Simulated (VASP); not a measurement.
# CoO (Fm-3m) in VASP: phonons with PBE+U

Aim: the phonons of CoO with PBE+U.

Everything below comes from runs of VASP 6.6.1. Logs are shortened: lines on timing, memory, paths and dates and some standing lists are left out, and cuts for length are marked.

## 1. The cell of the first run

Symmetry: Fm-3m, No. 225, cubic system. Conventional cell: a = 4.260 Å, b = 4.260 Å, c = 4.260 Å, α = 90.00°, β = 90.00°, γ = 90.00°. Within 2.8 Å of Co (site symmetry m-3m) lie 6 O at 2.13 Å. Within 2.8 Å of O (site symmetry m-3m) lie 6 Co at 2.13 Å.

## 2. Phonons, PBE+U, collinear spin, ferromagnetic start

INCAR

```
SYSTEM = CoO
  PREC = Accurate
  ENCUT = 600
  EDIFF = 1E-8
  ISMEAR = -1
  SIGMA = 0.05
  LREAL = .False.
  LASPH = .True.
  NELM = 200
  ALGO = Normal
  ISIF = 2
  LWAVE = .False.
  LCHARG = .True.
  ISPIN = 2
  MAGMOM = 2.7 0
  LORBIT = 11
  LMAXMIX = 4
  LDAU = .True.
  LDAUTYPE = 2
  LDAUL = 2 -1
  LDAUU = 3.3 0
  LDAUJ = 0 0
  LDAUPRINT = 1
  GGA = PE
  IBRION = 6
  NFREE = 2
  POTIM = 0.015
  NSW = 1
  GGA_COMPAT = .False.
```

KPOINTS

```
regular mesh
0
Gamma
  6 6 6
  0 0 0
```

POSCAR

```
CoO
1.0
    0.0000000000      2.1300000000      2.1300000000
    2.1300000000      0.0000000000      2.1300000000
    2.1300000000      2.1300000000      0.0000000000
Co O
1 1
Direct
    0.0000000000      0.0000000000      0.0000000000
    0.5000000000      0.5000000000      0.5000000000
```

Potentials or basis: VASP PAW PBE potentials, release 64 (Co, O).

Command:

```console
$ cat potpaw_PBE.64/Co/POTCAR potpaw_PBE.64/O/POTCAR > POTCAR
$ mpirun -np 1 vasp_std > vasp.out
```

OUTCAR:

```text
SYSTEM = CoO
   PREC = Accurate
   ENCUT = 600
   EDIFF = 1E-8
   ISMEAR = -1
   LREAL = .False.
   LASPH = .True.
   NELM = 200
   ISIF = 2
   ISPIN = 2
   LORBIT = 11
   GGA = PE
   IBRION = 6
   NFREE = 2
   POTIM = 0.015
   NSW = 1

 ion  position               nearest neighbor table
   1  0.000  0.000  0.000-   2 2.13   2 2.13   2 2.13   2 2.13   2 2.13   2 2.13
   2  0.500  0.500  0.500-   1 2.13   1 2.13   1 2.13   1 2.13   1 2.13   1 2.13

  LATTYP: Found a face centered cubic cell.
 ALAT       =     4.2600000000

  Lattice vectors:

 A1 = (   0.0000000000,   2.1300000000,   2.1300000000)
 A2 = (   2.1300000000,   0.0000000000,   2.1300000000)
 A3 = (   2.1300000000,   2.1300000000,   0.0000000000)

Analysis of symmetry for initial positions (statically):
=====================================================================
 Subroutine PRICEL returns:
 Original cell was already a primitive cell.

 Routine SETGRP: Setting up the symmetry group for a
 face centered cubic supercell.

 Subroutine GETGRP returns: Found 48 space group operations
 (whereof 48 operations were pure point group operations)
 out of a pool of 48 trial point group operations.

The static configuration has the point symmetry O_h .

Analysis of symmetry for dynamics (positions and initial velocities):
=====================================================================
 Subroutine PRICEL returns:
 Original cell was already a primitive cell.

 Routine SETGRP: Setting up the symmetry group for a
 face centered cubic supercell.

 Subroutine GETGRP returns: Found 48 space group operations
 (whereof 48 operations were pure point group operations)
 out of a pool of 48 trial point group operations.

The dynamic configuration has the point symmetry O_h .

Analysis of structural, dynamic, and magnetic symmetry:
=====================================================================
 Subroutine PRICEL returns:
 Original cell was already a primitive cell.

 Routine SETGRP: Setting up the symmetry group for a
 face centered cubic supercell.

 Subroutine GETGRP returns: Found 48 space group operations
 (whereof 48 operations were pure point group operations)
 out of a pool of 48 trial point group operations.
[... 701 lines left out ...]

 spin component 2

 k-point     1 :       0.0000    0.0000    0.0000
  band No.  band energies     occupation
      1     -11.6834      1.00000
      2       5.4605      1.00000
      3       5.4605      1.00000
      4       5.4628      1.00000
      5       6.2429      1.00000
      6       6.2486      1.00000
      7       6.2487      1.00000
      8       9.1357      0.00000
      9       9.1389      0.00000
     10       9.4807      0.00000
     11      24.6673      0.00000
     12      26.2290      0.00000
[... 331 lines left out ...]
 k-point    24 :       0.0000   -0.3333    0.3333
  band No.  band energies     occupation
      1     -10.2498      1.00000
      2       1.7832      1.00000
      3       2.2223      1.00000
      4       3.8171      1.00000
      5       6.8810      0.99994
      6       7.1664      0.98182
      7       7.5184      0.04517
      8      10.0903      0.00000
      9      11.0150      0.00000
     10      16.8598      0.00000
     11      17.3023      0.00000
     12      18.2575      0.00000

 [... further k-points ...]

------------------------ aborting loop because EDIFF is reached ----------------------------------------

  FORCE on cell =-STRESS in cart. coord.  units (eV):
  Direction    XX          YY          ZZ          XY          YZ          ZX
  --------------------------------------------------------------------------------------
  -------------------------------------------------------------------------------------
  Total       -0.2078264     -0.2143052     -0.2143052      0.0000000      0.0000000     -0.0000000
  in kB      -17.2283038    -17.7653792    -17.7653792      0.0000000      0.0000000     -0.0000000
  external PRESSURE =     -17.5863541 kB  Pullay stress =       0.0000000 kB
[... 17 lines left out ...]
  FREE ENERGIE OF THE ION-ELECTRON SYSTEM (eV)
  ---------------------------------------------------
  free  energy   TOTEN  =       -11.3191862460 eV

  energy  without entropy=      -11.2812579218  energy(sigma->0) =      -11.30022208

 INTERNAL STRAIN TENSORS FROM DISPLACED ATOMS
 ============================================

 INTERNAL STRAIN TENSOR FOR ION    1 for displacements in x,y,z  (eV/Angst):
          X           Y           Z          XY          YZ          ZX
  --------------------------------------------------------------------------------
  x     0.00000     0.00000     0.00000     0.00000     0.00000     0.00000
  y     0.00000     0.00000     0.00000     0.00000     0.00000     0.00000
  z     0.00000     0.00000     0.00000     0.00000     0.00000     0.00000

 INTERNAL STRAIN TENSOR FOR ION    2 for displacements in x,y,z  (eV/Angst):
          X           Y           Z          XY          YZ          ZX
  --------------------------------------------------------------------------------
  x     0.00000     0.00000     0.00000     0.00000     0.00000     0.00000
  y     0.00000     0.00000     0.00000     0.00000     0.00000     0.00000
  z     0.00000     0.00000     0.00000     0.00000     0.00000     0.00000

 Eigenvectors and eigenvalues of the dynamical matrix
 ----------------------------------------------------

   1 f  =    8.983378 THz    56.444231 2PiTHz  299.653248 cm-1    37.152251 meV
             X         Y         Z           dx          dy          dz
      0.000000  0.000000  0.000000    -0.462608    0.000000    0.000000
      2.130000  2.130000  2.130000     0.886563    0.000000    0.000000
[... 21 lines left out ...]
   6 f/i=    0.005278 THz     0.033160 2PiTHz    0.176043 cm-1     0.021827 meV
             X         Y         Z           dx          dy          dz
      0.000000  0.000000  0.000000     0.000000    0.000000    0.886563
      2.130000  2.130000  2.130000     0.000000    0.000000    0.462608

 ELASTIC MODULI CONTR FROM IONIC RELAXATION (kBar)
 Direction    XX          YY          ZZ          XY          YZ          ZX
 --------------------------------------------------------------------------------
 XX           0.0000      0.0000      0.0000      0.0000      0.0000      0.0000
 YY           0.0000      0.0000      0.0000      0.0000      0.0000      0.0000
 ZZ           0.0000      0.0000      0.0000      0.0000      0.0000      0.0000
 XY           0.0000      0.0000      0.0000      0.0000      0.0000      0.0000
 YZ           0.0000      0.0000      0.0000      0.0000      0.0000      0.0000
 ZX           0.0000      0.0000      0.0000      0.0000      0.0000      0.0000
 --------------------------------------------------------------------------------

 total charge

# of ion       s       p       d       tot
------------------------------------------
    1        0.297   0.362   7.139   7.798
    2        1.549   3.449   0.000   4.998
--------------------------------------------------
tot          1.846   3.811   7.139  12.797

 magnetization (x)

# of ion       s       p       d       tot
------------------------------------------
    1        0.021   0.018   2.689   2.727
    2        0.023   0.230   0.000   0.253
--------------------------------------------------
tot          0.044   0.247   2.689   2.981
```

OSZICAR:

```text
N       E                     dE             d eps       ncg     rms          rms(c)
DAV:   1     0.990226221145E+02    0.99023E+02   -0.80269E+03   768   0.160E+03
[... 65 lines left out ...]
DAV:   6    -0.113191868552E+02    0.79744E-03   -0.45363E-03  2036   0.333E-01    0.266E-02
DAV:   7    -0.113191868814E+02   -0.26228E-07   -0.79189E-05  1860   0.573E-02    0.142E-02
DAV:   8    -0.113191868429E+02    0.38516E-07   -0.17722E-06  1608   0.204E-02    0.869E-03
DAV:   9    -0.113191863765E+02    0.46643E-06   -0.15453E-06  1708   0.103E-02    0.482E-03
DAV:  10    -0.113191862168E+02    0.15967E-06   -0.13873E-06  1800   0.674E-03    0.901E-04
DAV:  11    -0.113191862441E+02   -0.27323E-07   -0.70221E-08   984   0.243E-03    0.633E-04
DAV:  12    -0.113191862460E+02   -0.19036E-08   -0.14796E-08   832   0.120E-03
   5 F= -.11319186E+02 E0= -.11300222E+02  d E =-.379283E-01  mag=     2.9938
```

stdout:

```text
POSCAR found type information on POSCAR CoO
 POSCAR found :  2 types and       2 ions
 scaLAPACK will be used
 LDA part: xc-table for (Slater+PW92), standard interpolation
 POSCAR, INCAR and KPOINTS ok, starting setup
 FFT: planning ... GRIDC
 FFT: planning ... GRID_SOFT
 FFT: planning ... GRID
 WAVECAR not read
 entering main loop
 Found     2 degrees of freedom:
 Finite differences POTIM= 0.01500 DOF=   2
 bond charge predicted
 Finite differences progress:
 bond charge predicted
 Finite differences progress:
 bond charge predicted
 Finite differences progress:
 bond charge predicted
 Finite differences progress:
```

Run time: 68 s. Hardware: 1 thread of Intel Xeon 8481C, shared host; peak memory 0.17 GiB.

What came out:

| Item | Value |
| --- | --- |
| Net moment | 2.99 μB per cell |
| Site moments | Co +2.73; O +0.25 μB |
| Valence electrons inside the program's atomic spheres | Co 7.80; O 5.00 |
| Highest phonon frequency at Γ, LO-TO splitting left out | 300 cm⁻¹ |

Phonon frequencies in cm⁻¹ (negative: imaginary):
| q point | frequencies |
| --- | --- |
| (0.000, 0.000, 0.000) | 0 0 0 300 300 300 |

Eigenvalues of the final occupation matrices:
| site | spin | trace | eigenvalues |
| --- | --- | --- | --- |
| site 1 d | 1 | 4.93 | 0.97 0.97 0.97 1.01 1.01 |
| site 1 d | 2 | 2.24 | 0.14 0.14 0.65 0.65 0.65 |

Caveat: the k points lie up to 0.43 Å⁻¹ apart; the cell stands under pressure or tension, which shifts response properties; a cell with one magnetic atom can't hold antiferromagnetic order, which such compounds often take.
